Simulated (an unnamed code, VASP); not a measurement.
## Pt3Pb in VASP and in the unnamed code

The input INCAR:

```
SYSTEM = Pt3Pb
  ALGO = Normal
  EDIFF = 1E-8
  ENCUT = 400
  GGA = CA
  GGA_COMPAT = .FALSE.
  ISIF = 2
  ISMEAR = -1
  LASPH = .TRUE.
  LCHARG = .FALSE.
  LEFG = .TRUE.
  LREAL = .FALSE.
  LWAVE = .FALSE.
  NBANDS = 30
  NELM = 120
  PREC = Accurate
  SIGMA = 0.03
```

The input KPOINTS:

```
k-points
0
G
  9 9 9
  0 0 0
```

The input POSCAR:

```
Pt3Pb
1.0
    4.0848749554      0.0000000000      0.0000000000
    0.0000000000      4.0848749554      0.0000000000
    0.0000000000      0.0000000000      4.0848749554
Pt Pb
3 1
Direct
    0.0000000000      0.5000000000      0.5000000000
    0.5000000000      0.0000000000      0.5000000000
    0.5000000000      0.5000000000      0.0000000000
    0.0000000000      0.0000000000      0.0000000000
```

Input for the unnamed code:

```yaml
crystal:
  lattice:
    - [4.0848749554, 0.0, 0.0]
    - [0.0, 4.0848749554, 0.0]
    - [0.0, 0.0, 4.0848749554]
  atoms:
    - { symbol: Pt, position: [0.0, 0.5, 0.5] }
    - { symbol: Pt, position: [0.5, 0.0, 0.5] }
    - { symbol: Pt, position: [0.5, 0.5, 0.0] }
    - { symbol: Pb, position: [0.0, 0.0, 0.0] }
kpoints:
  mp_grid: { grid: [9, 9, 9] }
scf:
  occupations: { method: fermi_dirac, width: 0.03 }
hamiltonian:
  xc: lda
  pseudopotentials: { kind: all_electron, datasets: crystal }
output:
  forces: true
  stress: true
  eigenvalues: true
  efg: { contact_densities: true }
```

Alike in both runs: task electric field gradients; functional LDA; k mesh 9 × 9 × 9; occupations fermi-dirac, width 0.03 eV; no spin polarisation.

```csv
,VASP,unnamed code
version,VASP 6.6.1,unnamed code
potentials or method,"VASP PAW LDA potentials, release 64 (Pt, Pb_d), cutoff 400 eV","all-electron PAW with datasets made for the crystal, scalar-relativistic"
```

|  | VASP | unnamed code | unnamed code less VASP |
| --- | --- | --- | --- |
| pressure (GPa) | -6.1 | -6.7 | -0.55 |
| size of Vzz on the site where it differs most (V/Å²) | 142.4 | 153.5 | +11.09 |

LDA's correlation is that of Perdew and Zunger in VASP and of Perdew and Wang (1992) in the unnamed code. The unnamed code ran all-electron here, and VASP with PAW potentials.

Neither program's run includes spin-orbit coupling.

Cost of the runs:

|  | VASP | unnamed code |
| --- | --- | --- |
| wall time | not given | 17 s |
| run on | 1 core | 1 thread |
| processor | Intel Xeon (Emerald Rapids) | Arm Neoverse V1 |
| launch command | `mpirun -np 1 vasp_std > vasp.out` | `dft run input.yaml --threads 1 --pin off --max-ram 4096MiB --backend cpu --events-out ev --progress --plain --runs-dir out` |

Each time is that of a single run on a host shared with other jobs, which can slow it. A time includes anything else that the run computed. The unnamed code was a development build. These times show the scale of the cost.
